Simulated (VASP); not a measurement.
## FePt: single point with PBE

FePt:

```xyz
2
Lattice="2.7702 0.0000 0.0000 0.0000 2.7702 0.0000 0.0000 0.0000 3.8027" Properties=species:S:1:pos:R:3 pbc="T T T"
Fe    1.3851    1.3851    1.9013
Pt    0.0000    0.0000    0.0000
```

```
Program                : VASP 6.6.1
Task                   : single point
Functional             : PBE
Potentials or basis    : VASP PAW PBE potentials, release 64 (Fe, Pt)
Cutoff                 : 520 eV
k mesh                 : 12 × 12 × 10
Occupations            : gaussian, width 0.05 eV
Spin                   : collinear spin, ferromagnetic start
Starting moments       : [3.35, 0.0] μB
Dipole correction      : no
Further INCAR settings : ALGO = Normal; EDIFF = 1e-07; NBANDS = 20
```

- Pressure: -7.2 GPa
- Net moment: 3.41 μB per cell
- Site moments: Fe +3.04; Pt +0.35 μB
- Valence electrons inside the program's atomic spheres: Fe 6.87; Pt 9.31

Stress tensor (GPa, compression positive):
```
-7.26  0.00  0.00
 0.00 -7.26  0.00
 0.00  0.00 -7.06
```

Levels at points of the mesh, in eV from the Fermi level:
Spin up:
| k point | band 8 | band 9 | band 10 | band 11 | band 12 | band 13 | band 14 | band 15 |
| --- | --- | --- | --- | --- | --- | --- | --- | --- |
| (0.00, 0.00, 0.00) | -2.02 | -0.57 | -0.53 | -0.53 | 2.18 | 9.01 | 11.36 | 11.36 |
| (0.50, 0.00, 0.00) | -2.49 | -2.25 | -1.54 | -0.05 | 1.85 | 10.04 | 10.05 | 11.82 |
| (0.50, 0.50, 0.00) | -0.66 | -0.66 | 0.46 | 1.63 | 1.63 | 7.09 | 9.36 | 10.57 |
| (0.00, 0.00, 0.50) | -2.40 | -2.02 | -2.02 | -2.00 | -0.81 | 15.31 | 15.35 | 15.71 |
| (0.50, 0.00, 0.50) | -0.98 | -0.64 | -0.52 | -0.49 | -0.37 | 4.29 | 6.25 | 16.08 |
| (0.50, 0.50, 0.50) | -1.69 | -1.25 | 0.47 | 6.56 | 6.56 | 7.29 | 7.91 | 8.02 |
Spin down:
```tsv
k point	band 5	band 6	band 7	band 8	band 9	band 10
(0.00, 0.00, 0.00)	-2.17	-0.70	-0.70	0.59	1.58	1.58
(0.50, 0.00, 0.00)	-2.26	-1.28	-1.03	-0.72	0.59	0.73
(0.50, 0.50, 0.00)	0.85	1.17	1.60	1.64	1.64	1.65
(0.00, 0.00, 0.50)	-1.76	-1.76	-1.24	-0.54	0.25	0.49
(0.50, 0.00, 0.50)	-2.04	-0.39	-0.34	-0.27	0.85	1.42
(0.50, 0.50, 0.50)	-1.41	-1.19	-1.19	0.82	0.86	1.65
```

It took 2.1 min on 1 thread of Intel(R) Xeon(R) Platinum 8488C (Sapphire Rapids) (shared host), peak memory 0.28 GiB.

Caveat: the cell stands under tension; spin-orbit coupling is left out, which moves the levels of the heavy elements.
